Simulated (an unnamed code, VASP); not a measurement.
# Two plane-wave programs on BaY

```
Ba Y
1.0
     0.00000    4.41761    4.41761
     4.41761    0.00000    4.41761
     4.41761    4.41761    0.00000
Ba Y
2 2
Direct
  0.00000 0.00000 0.00000
  0.25000 0.25000 0.25000
  0.50000 0.50000 0.50000
  0.75000 0.75000 0.75000
```

Alike in both runs: functional PBE; k mesh 10 × 10 × 10; occupations gaussian, width 0.1 eV; no spin polarisation.

The unnamed code relaxed the structure, and its values are those at the end. VASP's run is a single point on that final structure, the one shown.

|  | VASP | unnamed code |
| --- | --- | --- |
| version | VASP 6.6.1 | unnamed code |
| potentials or method | VASP PAW PBE potentials, release 64 (Ba_sv, Y_sv) | scalar-relativistic, plane waves, PAW |
| plane-wave cutoff (eV) | 520 | 420 |
| valence electrons in the cell | 42 | 42 |

The unnamed code gave:

- gap on the k mesh at the Fermi level (eV): none
- pressure (GPa): 0.0

Task: What did VASP give for the same quantities?

Result: gap on the k mesh at the Fermi level (eV): none; pressure (GPa): 0.2.

A gap of «none» marks a metal or a gap that the smearing closes. The functional is the same, so the differences come from potentials, cutoffs and numerics.

Spin-orbit coupling is off throughout.

How long it took:

|  | unnamed code | VASP |
| --- | --- | --- |
| wall time | 56 s | not given |
| run on | 1 thread | 1 core |
| processor | Arm Neoverse V1 | Intel Xeon 6975P-C (Granite Rapids) |
| launch command | `dft run input.yaml --threads 1 --pin off --max-ram 2560MiB --backend cpu --events-out ev --progress --plain --runs-dir out` | `mpirun -np 1 vasp_std > vasp.out` |

Each run was timed once on a shared host, so it is rough. The unnamed code's time covers its whole relaxation, of 4 steps. The unnamed code was a development build.
